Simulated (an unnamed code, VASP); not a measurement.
**Al23FeN24: VASP beside the unnamed code**

```xyz
48
Lattice="9.3390 0.0000 0.0000 -3.1130 5.3919 0.0000 0.0000 0.0000 9.9620" Properties=species:S:1:pos:R:3 pbc="T T T"
Fe   -0.0028    1.7965   -0.0014
Al   -0.0001    1.7974    4.9654
Al   -1.5618    4.4902   -0.0003
Al   -1.5584    4.4919    4.9769
Al    3.1184    1.7976   -0.0022
Al    3.1160    1.7979    4.9772
Al    1.5660    4.5020   -0.0040
Al    1.5600    4.4964    4.9774
Al    6.2208    1.8025   -0.0018
Al    6.2231    1.7988    4.9767
Al    4.6664    4.4826   -0.0032
Al    4.6686    4.4893    4.9767
Al    1.5666    0.8940    2.4959
Al    1.5578    0.8976    7.4527
Al    0.0022    3.6061    2.4949
Al    0.0006    3.5971    7.4532
Al    4.6705    0.9000    2.4860
Al    4.6699    0.9000    7.4702
Al    3.1113    3.5928    2.4865
Al    3.1137    3.5940    7.4676
Al    7.7716    0.8916    2.4955
Al    7.7800    0.8973    7.4510
Al    6.2262    3.5951    2.4874
Al    6.2254    3.5939    7.4654
N    -0.0007    1.7967    1.9631
N    -0.0004    1.7976    6.8710
N    -1.5559    4.4935    1.8995
N    -1.5608    4.4905    6.8733
N     3.1133    1.7964    1.8988
N     3.1157    1.7989    6.8758
N     1.5577    4.4950    1.8977
N     1.5610    4.4959    6.8771
N     6.2266    1.7986    1.8988
N     6.2231    1.7998    6.8750
N     4.6685    4.4913    1.8980
N     4.6701    4.4892    6.8757
N     1.5615    0.8962    4.3949
N     1.6000    0.8742    9.3476
N     0.0015    3.6007    4.3946
N     0.0040    3.6473    9.3483
N     4.6702    0.8997    4.3857
N     4.6733    0.9064    9.3714
N     3.1124    3.5936    4.3864
N     3.1107    3.5882    9.3696
N     7.7768    0.8948    4.3954
N     7.7319    0.8679    9.3465
N     6.2257    3.5947    4.3859
N     6.2259    3.5954    9.3686
```

Alike in both runs: functional PBE; k mesh 3 × 4 × 2; occupations fermi-dirac, width 0.01 eV; collinear spin.

The unnamed code relaxed the structure, and its values are those at the end. VASP's run is a single point on that final structure, the one shown.

|  | VASP | unnamed code |
| --- | --- | --- |
| version | VASP 6.6.1 | unnamed code |
| potentials or method | VASP PAW PBE potentials, release 64 (Fe, Al, N) | plane-wave PAW, scalar-relativistic |
| plane-wave cutoff (eV) | 520 | 420 |
| valence electrons in the cell | 197 | 205 |

```csv
,VASP,unnamed code,unnamed code less VASP
gap on the k mesh at the Fermi level (eV),1.01,1.06,+0.046
pressure (GPa),4.4,4.6,+0.25
rms of the force components (eV/Å),0.011,0.007,-0.0039
net moment per atom (μB),0.10,0.10,0.000
size of the moment on the site where the two differ most (μB),3.73,3.41,-0.320
```

Site moments also hang on the region over which each program counts them. VASP's potentials hold 197 valence electrons a cell and the unnamed code's 205, so a difference there can come from the potentials and not from the codes. The unnamed code's warnings: given moment on shells, stress scf threshold loose.

Time and hardware:

|  | VASP | unnamed code |
| --- | --- | --- |
| wall time | not given | 296 s |
| run on | 1 MPI rank | 4 threads |
| processor | AMD EPYC 7R13 (Zen 3) | Arm Neoverse V2 |
| GPUs | 1 NVIDIA H100 GPU | none |
| launch command | `mpirun -np 1 vasp_std > vasp.out` | `dft run input.yaml --threads 4 --pin off --max-ram 8192MiB --backend cpu --events-out ev --progress --plain --runs-dir out` |

Each run was timed once on a host shared with other jobs, which can slow it. The unnamed code's time covers its whole relaxation, of 4 steps. The unnamed code was a development build.
